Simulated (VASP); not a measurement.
# Zn (Pm-3m) in VASP: further runs

The runs below take Zn through relaxation of cell and atoms, with LDA.

Everything below comes from runs of VASP 6.6.1. Logs are shortened: lines on timing, memory, paths and dates and some standing lists are left out, and cuts for length are marked.

## (1) The cell of the first run

The structure is cubic, space group Pm-3m (No. 221). Conventional cell: a = 2.233 Å, b = 2.233 Å, c = 2.233 Å, α = 90.00°, β = 90.00°, γ = 90.00°. Zn (site symmetry m-3m) has 6 Zn at 2.23 Å within 3.0 Å.

This isn't the form of Zn at room conditions, which is hcp.

## (2) Relaxation of cell and atoms, LDA, target pressure 45 GPa, at which the enthalpy is minimised

File INCAR:

```
ALGO     = Normal         # electronic algorithm
EDIFF    = 1E-7           # SCF threshold, eV
EDIFFG   = -0.005         # ionic threshold
ENCUT    = 500            # plane-wave cutoff, eV
GGA      = CA             # functional
GGA_COMPAT= F            
IBRION   = 2              # ionic algorithm
ISIF     = 3              # what is computed and relaxed
ISMEAR   = -1             # smearing method
LASPH    = T              # aspherical terms in the spheres
LCHARG   = F              # write CHGCAR
LREAL    = F              # projectors in reciprocal space
LWAVE    = F              # write WAVECAR
NELM     = 120            # most SCF steps
NELMIN   = 4            
NSW      = 60             # ionic steps
PREC     = Accurate       # precision mode
PSTRESS  = 450.0        
SIGMA    = 0.08           # smearing width, eV
```

File KPOINTS:

```
k-points
0
Gamma
  17 17 17
```

File POSCAR:

```
Zn
1.0
    2.2332970501      0.0000000000      0.0000000000
    0.0000000000      2.2332970501      0.0000000000
    0.0000000000      0.0000000000      2.2332970501
Zn
1
Direct
    0.0000000000      0.0000000000      0.0000000000
```

Potentials or basis: VASP PAW LDA potentials, release 64 (Zn).

On the command line:

```bash
$ cat potpaw_LDA.64/Zn/POTCAR > POTCAR
$ mpirun -np 1 vasp_std > vasp.out
```

OUTCAR:

```text
EDIFF = 1E-7
   EDIFFG = -0.005
   ENCUT = 500
   GGA = CA
   IBRION = 2
   ISIF = 3
   ISMEAR = -1
   LASPH = T
   LREAL = F
   NELM = 120
   NELMIN = 4
   NSW = 60
   PREC = Accurate
   PSTRESS = 450.0

 ion  position               nearest neighbor table
   1  0.000  0.000  0.000-

  LATTYP: Found a simple cubic cell.
 ALAT       =     2.2332970501

  Lattice vectors:

 A1 = (   2.2332970501,   0.0000000000,   0.0000000000)
 A2 = (   0.0000000000,   2.2332970501,   0.0000000000)
 A3 = (   0.0000000000,   0.0000000000,   2.2332970501)

Analysis of symmetry for initial positions (statically):
=====================================================================
 Subroutine PRICEL returns:
 Original cell was already a primitive cell.

 Routine SETGRP: Setting up the symmetry group for a
 simple cubic supercell.

 Subroutine GETGRP returns: Found 48 space group operations
 (whereof 48 operations were pure point group operations)
 out of a pool of 48 trial point group operations.

The static configuration has the point symmetry O_h .

Analysis of symmetry for dynamics (positions and initial velocities):
=====================================================================
 Subroutine PRICEL returns:
 Original cell was already a primitive cell.

 Routine SETGRP: Setting up the symmetry group for a
 simple cubic supercell.

 Subroutine GETGRP returns: Found 48 space group operations
 (whereof 48 operations were pure point group operations)
 out of a pool of 48 trial point group operations.

The dynamic configuration has the point symmetry O_h .

 Subroutine INISYM returns: Found 48 space group operations
 (whereof 48 operations are pure point group operations),
 and found     1 'primitive' translations

----------------------------------------------------------------------------------------

                                     Primitive cell

  volume of cell :      11.1388

  direct lattice vectors                    reciprocal lattice vectors
     2.233297050  0.000000000  0.000000000     0.447768469  0.000000000  0.000000000
     0.000000000  2.233297050  0.000000000     0.000000000  0.447768469  0.000000000
     0.000000000  0.000000000  2.233297050     0.000000000  0.000000000  0.447768469

  length of vectors
     2.233297050  2.233297050  2.233297050     0.447768469  0.447768469  0.447768469

  position of ions in fractional coordinates (direct lattice)
     0.000000000  0.000000000  0.000000000

  ion indices of the primitive-cell ions
   primitive index   ion index
                 1           1

----------------------------------------------------------------------------------------

 KPOINTS: k-points

Automatic generation of k-mesh.
 Grid dimensions read from file:
 generate k-points for:   17   17   17

 Generating k-lattice:

  Cartesian coordinates                     Fractional coordinates (reciprocal lattice)
     0.026339322  0.000000000  0.000000000     0.058823529  0.000000000  0.000000000
     0.000000000  0.026339322  0.000000000     0.000000000  0.058823529  0.000000000
     0.000000000  0.000000000  0.026339322     0.000000000  0.000000000  0.058823529

  Length of vectors
     0.026339322  0.026339322  0.026339322

  Shift w.r.t. Gamma in fractional coordinates (k-lattice)
     0.000000000  0.000000000  0.000000000

 Subroutine IBZKPT returns following result:
 ===========================================

 Found    165 irreducible k-points:

 Following reciprocal coordinates:
            Coordinates               Weight
  0.000000  0.000000  0.000000      1.000000
  0.058824  0.000000  0.000000      6.000000
  0.117647  0.000000  0.000000      6.000000
  0.176471  0.000000  0.000000      6.000000
  0.235294  0.000000  0.000000      6.000000
  0.294118  0.000000  0.000000      6.000000
[... 16 lines left out ...]
  0.411765  0.117647  0.000000     24.000000
  0.470588  0.117647  0.000000     24.000000
 [... further k-points ...]
   k-points           NKPTS =    165   k-points in BZ     NKDIM =    165   number of bands    NBANDS=     10
   number of dos      NEDOS =    301   number of ions     NIONS =      1
   total plane-waves  NPLWV =   4096
   dimension x,y,z NGX =    16 NGY =   16 NGZ =   16
   dimension x,y,z NGXF=    32 NGYF=   32 NGZF=   32
   ions per type =               1
   NGX,Y,Z   is equivalent  to a cutoff of  11.91, 11.91, 11.91 a.u.
   NGXF,Y,Z  is equivalent  to a cutoff of  23.82, 23.82, 23.82 a.u.
 SYSTEM =  unknown system
   PREC   = accura    normal or accurate (medium, high low for compatibility)
   ISTART =      0    job   : 0-new  1-cont  2-samecut
   ICHARG =      2    charge: 1-file 2-atom 10-const
   ISPIN  =      1    spin polarized calculation?
   LNONCOLLINEAR =      F non collinear calculations
   LSORBIT =      F    spin-orbit coupling
   LASPH  =      T    aspherical Exc in radial PAW
   ENCUT  =  500.0 eV  36.75 Ry    6.06 a.u.   4.07  4.07  4.07*2*pi/ulx,y,z
   NELM   =    120;   NELMIN=  4; NELMDL= -5     # of ELM steps
   EDIFF  = 0.1E-06   stopping-criterion for ELM
   LREAL  =      F    real-space projection
   EDIFFG = -.5E-02   stopping-criterion for IOM
   NSW    =     60    number of steps for IOM
   IBRION =      2    ionic relax: 0-MD 1-quasi-New 2-CG
   NFREE  =      1    steps in history (QN), initial steepest desc. (CG)
   ISIF   =      3    stress and relaxation
   ISYM   =      2    0-nonsym 1-usesym 2-fastsym
   POTIM  = 0.5000    time-step for ionic-motion
   TEBEG  =    0.0;   TEEND  =   0.0 temperature during run
   PSTRESS=  450.0 pullay stress
   NELECT =      12.0000    total number of electrons
   NUPDOWN=      -1.0000    fix difference up-down
   EMIN   =  10.00;   EMAX   =-10.00  energy-range for DOS
   EFERMI =   0.00;   METHOD = LEGACY
   ISMEAR =    -1;   SIGMA  =   0.08  broadening in eV -4-tet -1-fermi 0-gaus
   EFERMI_NEDOS =   21; number of points for ismear=-14 and -15
   IALGO  =     38    algorithm
   IMIX   =      4    mixing-type and parameters
     AMIX     =   0.40;   BMIX     =  1.00
     AMIX_MAG =   1.60;   BMIX_MAG =  1.00
  volume/ion in A,a.u.               =      11.14        75.17
  Fermi-wavevector in a.u.,A,eV,Ry     =   1.678245  3.171424 38.320905  2.816507
  Thomas-Fermi vector in A             =   2.762368
   LORBIT       =      0    0 simple, 1 ext, 2 COOP (PROOUT), +10 PAW based schemes
   GGA     = CA    functional components
   LHFCALC =     F    Hartree Fock is set to
   AEXX    =    0.0000 exact exchange contribution
   IVDW    =     0    specifies the selected vdW correction
   LEPSILON=     F    determine dielectric tensor
   LRPA    =     F    only Hartree local field effects (RPA)
 conjugate gradient relaxation of ions
 non-spin polarized calculation
  energy-cutoff  :      500.00
  volume of cell :       11.14
 maximum number of plane-waves:       292
   NGX =  9   NGY =  9   NGZ =  9

--------------------------------------- Ionic step        1  -------------------------------------------

 number of electron      11.9999984 magnetization

 Free energy of the ion-electron system (eV)
  ---------------------------------------------------
  ext. energy  EPLUGINS =         0.00000000
  ---------------------------------------------------
  free energy    TOTEN  =        -0.86436219 eV

  energy without entropy =       -0.85915629  energy(sigma->0) =       -0.86175924

 E-fermi :   5.4128     XC(G=0): -13.5736

 val. band max:        5.3322368055   @ k =   0.4706   0.2941   0.1176
 cond. band min:       5.4977609714   @ k =   0.4118   0.4118   0.2353
 fundamental gap:      0.1655241658
 Fermi energy:         5.4128079390

 k-point     1 :       0.0000    0.0000    0.0000
  band No.  band energies     occupation
      1      -7.6438      2.00000
      2      -4.9178      2.00000
      3      -4.9178      2.00000
      4      -2.1964      2.00000
      5      -2.1964      2.00000
      6      -2.1964      2.00000
      7      22.0430      0.00000
      8      22.0430      0.00000
      9      22.0430      0.00000
     10      25.6534      0.00000

 k-point     2 :       0.0588    0.0000    0.0000
  band No.  band energies     occupation
      1      -7.5347      2.00000
      2      -4.9072      2.00000
      3      -4.8738      2.00000
      4      -2.2258      2.00000
      5      -2.2258      2.00000
      6      -2.1940      2.00000
      7      20.2961      0.00000
      8      22.1815      0.00000
      9      22.1815      0.00000
     10      25.7119      0.00000
[... 388 lines left out ...]
  FREE ENERGIE OF THE ION-ELECTRON SYSTEM (eV)
  ---------------------------------------------------
  free  energy   TOTEN  =        -1.1568175028 eV

  energy  without entropy=       -1.1515392102  energy(sigma->0) =       -1.15417836

  enthalpy is  TOTEN    =         2.2127659008 eV   P V=        3.3695834036

--------------------------------------- Ionic step        4  -------------------------------------------

 number of electron      12.0000023 magnetization

 Free energy of the ion-electron system (eV)
  ---------------------------------------------------
  ext. energy  EPLUGINS =         0.00000000
  ---------------------------------------------------
  free energy    TOTEN  =        -1.14669391 eV

  energy without entropy =       -1.14142603  energy(sigma->0) =       -1.14405997

 E-fermi :   4.6787     XC(G=0): -13.1518

 val. band max:        4.6043933165   @ k =   0.4706   0.2941   0.1176
 cond. band min:       4.7719771725   @ k =   0.4118   0.4118   0.2353
 fundamental gap:      0.1675838560
 Fermi energy:         4.6786997187

 k-point     1 :       0.0000    0.0000    0.0000
  band No.  band energies     occupation
      1      -7.6434      2.00000
      2      -5.1537      2.00000
      3      -5.1537      2.00000
      4      -2.7368      2.00000
      5      -2.7368      2.00000
      6      -2.7368      2.00000
      7      20.6158      0.00000
      8      20.6158      0.00000
      9      20.6158      0.00000
     10      24.1015      0.00000

 k-point     2 :       0.0588    0.0000    0.0000
  band No.  band energies     occupation
      1      -7.5398      2.00000
      2      -5.1444      2.00000
      3      -5.1141      2.00000
      4      -2.7626      2.00000
      5      -2.7626      2.00000
      6      -2.7347      2.00000
      7      18.9438      0.00000
      8      20.7458      0.00000
      9      20.7458      0.00000
     10      24.1612      0.00000
[... 308 lines left out ...]
 POSITION                                       TOTAL-FORCE (eV/Angst)
 -----------------------------------------------------------------------------------
      0.00000      0.00000      0.00000        -0.000000      0.000000      0.000000
 -----------------------------------------------------------------------------------
    total drift:                                0.000000      0.000000      0.000000

  FREE ENERGIE OF THE ION-ELECTRON SYSTEM (eV)
  ---------------------------------------------------
  free  energy   TOTEN  =        -1.1466939054 eV

  energy  without entropy=       -1.1414260260  energy(sigma->0) =       -1.14405997

  enthalpy is  TOTEN    =         2.2126614072 eV   P V=        3.3593553126

 reached required accuracy - stopping structural energy minimisation
```

Wall time 49 s (1 thread of Intel Xeon 8481C, shared host); peak memory 0.13 GiB.

What came out:

- Free energy: -1.1467 eV
- Relaxed volume: 11.96 Å³/atom
- Relaxed cell: a = 2.287 Å, b = 2.287 Å, c = 2.287 Å, α = 90.00°, β = 90.00°, γ = 90.00°
- Space group after relaxing (to 0.1 Å): Pm-3m (No. 221)
- Energy change on relaxing (the run minimises the enthalpy): -282.3 meV/atom
- Ionic steps: 4
- Pressure after relaxing: 44.9 GPa
- Band gap on the k mesh: zero (bands 6 and 7 overlap by 8.83 eV)

The path:
| step | energy change (eV) | largest force (eV/Å) | pressure (GPa) | volume (Å³) |
| --- | --- | --- | --- | --- |
| 1 | 0.0000 | 0.0000 | 66.36 | 11.14 |
| 2 | -0.6043 | 0.0000 | 17.16 | 13.71 |
| 3 | -0.2925 | 0.0000 | 44.14 | 12.00 |
| 4 | -0.2823 | 0.0000 | 44.94 | 11.96 |

Final structure:
```cif
data_structure
_symmetry_space_group_name_H-M 'P 1'
_symmetry_Int_Tables_number 1
_cell_length_a 2.2869
_cell_length_b 2.2869
_cell_length_c 2.2869
_cell_angle_alpha 90.000
_cell_angle_beta 90.000
_cell_angle_gamma 90.000
_cell_volume 11.96
loop_
_atom_site_label
_atom_site_type_symbol
_atom_site_fract_x
_atom_site_fract_y
_atom_site_fract_z
_atom_site_occupancy
Zn1 Zn 0.00000 0.00000 0.00000 1
```

Caveat: the cell is relaxed towards a set pressure, so the run minimises the enthalpy, not the energy.

## (3) Relaxation of cell and atoms, LDA, target pressure 45 GPa, at which the enthalpy is minimised

This run uses another cell than the first one, of 11.89 Å³/atom.

INCAR, as its differences from that of step 2:

```diff
@@ -4,3 +4,2 @@
 ENCUT    = 500            # plane-wave cutoff, eV
-GGA      = CA             # functional
 GGA_COMPAT= F            
@@ -15,3 +14,3 @@
 NELMIN   = 4            
-NSW      = 60             # ionic steps
+NSW      = 32             # ionic steps
 PREC     = Accurate       # precision mode
```

KPOINTS is that of step 2.

File POSCAR:

```
Zn
1.0
    2.2824220094      0.0000000000      0.0000000000
    0.0000000000      2.2824220094      0.0000000000
    0.0000000000      0.0000000000      2.2824220094
Zn
1
Direct
    0.0000000000      0.0000000000      0.0000000000
```

Potentials or basis: VASP PAW LDA potentials, release 64 (Zn).

On the command line:

```bash
$ cat potpaw_LDA.64/Zn/POTCAR > POTCAR
$ mpirun -np 1 vasp_std > vasp.out
```

It took 26 s on 1 thread of Intel Xeon (Emerald Rapids), shared host; peak memory 0.13 GiB.

Results (log left out):

```
Free energy                                                : -1.1465 eV
Relaxed volume                                             : 11.96 Å³/atom
Relaxed cell                                               : a = 2.287 Å, b = 2.287 Å, c = 2.287 Å, α = 90.00°, β = 90.00°, γ = 90.00°
Space group after relaxing (to 0.1 Å)                      : Pm-3m (No. 221)
Energy change on relaxing (the run minimises the enthalpy) : -19.8 meV/atom
Ionic steps                                                : 3
Pressure after relaxing                                    : 45.0 GPa
Band gap on the k mesh                                     : zero (bands 6 and 7 overlap by 8.83 eV)
```

Step by step:
```
step  energy change (eV)  largest force (eV/Å)  pressure (GPa)  volume (Å³)
   1              0.0000                0.0000           46.53        11.89
   2             -0.0546                0.0000           42.30        12.09
   3             -0.0198                0.0000           45.00        11.96
```

Final structure:
```xyz
1
Lattice="2.2868 0.0000 0.0000 0.0000 2.2868 0.0000 0.0000 0.0000 2.2868" Properties=species:S:1:pos:R:3 pbc="T T T"
Zn    0.0000    0.0000    0.0000
```

Levels at points of the mesh, in eV from the Fermi level:
```tsv
k point	band 4	band 5	band 6	band 7	band 8	band 9
(0.00, 0.00, 0.00)	-7.42	-7.42	-7.42	15.94	15.94	15.94
```

Caveat: the cell is relaxed towards a set pressure, so the run minimises the enthalpy, not the energy.

The gap in the log of VASP goes by the Fermi energy; the results here count the filled bands.